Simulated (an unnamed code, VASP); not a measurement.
Two plane-wave programs on Si3N4

File INCAR:

```
SYSTEM = Si3N4
PREC = Accurate
ENCUT = 520
EDIFF = 1E-6
ISMEAR = 0
SIGMA = 0.02
LREAL = .FALSE.
LASPH = .TRUE.
NELM = 100
ALGO = Normal
ISIF = 2
LWAVE = .FALSE.
LCHARG = .FALSE.
IBRION = 2
NSW = 60
EDIFFG = -0.002
```

File KPOINTS:

```
regular mesh
0
G
  6 6 6
  0 0 0
```

File POSCAR:

```
Si3N4
1.0
    0.0000000000      3.8649930439      3.8649930439
    3.8649930439      0.0000000000      3.8649930439
    3.8649930439      3.8649930439      0.0000000000
Si N
6 8
Direct
    0.6250000000      0.6250000000      0.1250000000
    0.6250000000      0.1250000000      0.6250000000
    0.1250000000      0.6250000000      0.6250000000
    0.6250000000      0.6250000000      0.6250000000
    0.2500000000      0.2500000000      0.2500000000
    0.0000000000      0.0000000000      0.0000000000
    0.8675723418      0.8675723418      0.8675723418
    0.8527170255      0.3824276582      0.3824276582
    0.3824276582      0.3824276582      0.8527170255
    0.3824276582      0.8527170255      0.3824276582
    0.8675723418      0.8675723418      0.3972829745
    0.8675723418      0.3972829745      0.8675723418
    0.3824276582      0.3824276582      0.3824276582
    0.3972829745      0.8675723418      0.8675723418
```

Input for the unnamed code:

```yaml
crystal:
  lattice:
    - [0.0, 3.8649930439, 3.8649930439]
    - [3.8649930439, 0.0, 3.8649930439]
    - [3.8649930439, 3.8649930439, 0.0]
  atoms:
    - { symbol: Si, position: [0.625, 0.625, 0.125] }
    - { symbol: Si, position: [0.625, 0.125, 0.625] }
    - { symbol: Si, position: [0.125, 0.625, 0.625] }
    - { symbol: Si, position: [0.625, 0.625, 0.625] }
    - { symbol: Si, position: [0.25, 0.25, 0.25] }
    - { symbol: Si, position: [0.0, 0.0, 0.0] }
    - { symbol: "N", position: [0.8675723418, 0.8675723418, 0.8675723418] }
    - { symbol: "N", position: [0.8527170255, 0.3824276582, 0.3824276582] }
    - { symbol: "N", position: [0.3824276582, 0.3824276582, 0.8527170255] }
    - { symbol: "N", position: [0.3824276582, 0.8527170255, 0.3824276582] }
    - { symbol: "N", position: [0.8675723418, 0.8675723418, 0.3972829745] }
    - { symbol: "N", position: [0.8675723418, 0.3972829745, 0.8675723418] }
    - { symbol: "N", position: [0.3824276582, 0.3824276582, 0.3824276582] }
    - { symbol: "N", position: [0.3972829745, 0.8675723418, 0.8675723418] }
basis:
  ecutwfc: 420
kpoints:
  mp_grid: { grid: [6, 6, 6] }
hamiltonian:
  xc: lda
  pseudopotentials: { kind: paw, paw: { folder: soft_1 } }
scf:
  occupations: { method: gaussian, width: 0.02 }
output:
  forces: true
  stress: true
  eigenvalues: true
relax:
  adjacent_minimum: "off"
  f_tol: 0.002
  max_steps: 40
```

Change from the starting cell: strained cell.

Alike in both runs: task relaxation of the atoms; functional LDA; k mesh 6 × 6 × 6; occupations gaussian, width 0.02 eV; no spin polarisation.

```csv
,VASP,unnamed code
version,VASP 6.6.1,unnamed code
potentials or method,"VASP PAW LDA potentials, release 64 (Si, N)","scalar-relativistic, plane waves, PAW"
plane-wave cutoff (eV),520,420
valence electrons in the cell,64,64
```

```csv
,VASP,unnamed code,unnamed code less VASP
"gap on the k mesh at the Fermi level, each at its own relaxed structure (eV)",3.29,3.30,+0.011
```

The unnamed code warns that its potentials were made for another functional, while VASP's fit it. LDA's correlation is that of Perdew and Zunger in VASP and of Perdew and Wang (1992) in the unnamed code. The unnamed code's warnings: stress scf threshold loose.

How long it took:

|  | unnamed code | VASP |
| --- | --- | --- |
| wall time | 3.1 s | not given |
| run on | 8 threads | 1 core |
| processor | Intel Xeon Platinum 8259CL (Skylake/Cascade Lake) | AMD EPYC (Zen 3) |
| launch command | `dft run input.yaml --threads 8 --pin off --max-ram 22528MiB --backend cpu --events-out ev --progress --plain --runs-dir out` | `mpirun -np 1 vasp_std > vasp.out` |

Each time is that of a single run on a shared host, so it is rough. The unnamed code's time covers its whole relaxation, of 4 steps. The unnamed code was a development build.
